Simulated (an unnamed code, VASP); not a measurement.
## One calculation of CdSe, two programs

```
CELL_PARAMETERS angstrom
4.51342 0.00000 0.00000
-2.25671 3.90874 0.00000
0.00000 0.00000 6.83982
ATOMIC_POSITIONS crystal
Cd 0.66667 0.33333 0.00000
Cd 0.33333 0.66667 0.50000
Se 0.66667 0.33333 0.37500
Se 0.33333 0.66667 0.87500
```

Change from the starting cell: strain +0.050 along x and y, -0.025 along z, atoms carried along.

Alike in both runs: task single point; functional r2SCAN; k mesh 6 × 6 × 4; occupations gaussian, width 0.05 eV; no spin polarisation.

|  | VASP | unnamed code |
| --- | --- | --- |
| version | VASP 6.6.1 | unnamed code |
| potentials or method | VASP PAW PBE potentials, release 64 (Cd, Se) | scalar-relativistic, plane waves, PAW |
| plane-wave cutoff (eV) | 520 | 500 |
| valence electrons in the cell | 36 | 72 |

```tsv
	VASP	unnamed code	unnamed code less VASP
gap on the k mesh at the Fermi level (eV)	1.00	1.01	+0.013
least direct gap on the mesh (eV)	1.00	1.01	+0.013
pressure (GPa)	-1.3	-1.5	-0.21
traceless stress, the component that is largest in VASP (GPa)	4.27	4.18	-0.094
rms of the force components (eV/Å)	0.332	0.322	-0.0097
```

VASP's potentials were made for PBE, not for r2SCAN. Atom by atom the forces differ by 0.010 eV/Å (rms over components). VASP's potentials hold 36 valence electrons a cell and the unnamed code's 72, so a difference there can come from the potentials and not from the codes.

How long it took:

|  | VASP | unnamed code |
| --- | --- | --- |
| wall time | not given | 18 s |
| run on | 1 core | 1 thread |
| processor | Intel Xeon 8259CL | Arm Neoverse V2 |
| launch command | `mpirun -np 1 vasp_std > vasp.out` | `dft run input.yaml --threads 1 --pin off --max-ram 2560MiB --backend cpu --events-out ev --progress --plain --runs-dir out` |

Each time is that of a single run on a host shared with other jobs, which can slow it. A run may also have computed things that aren't shown. The unnamed code was a development build.
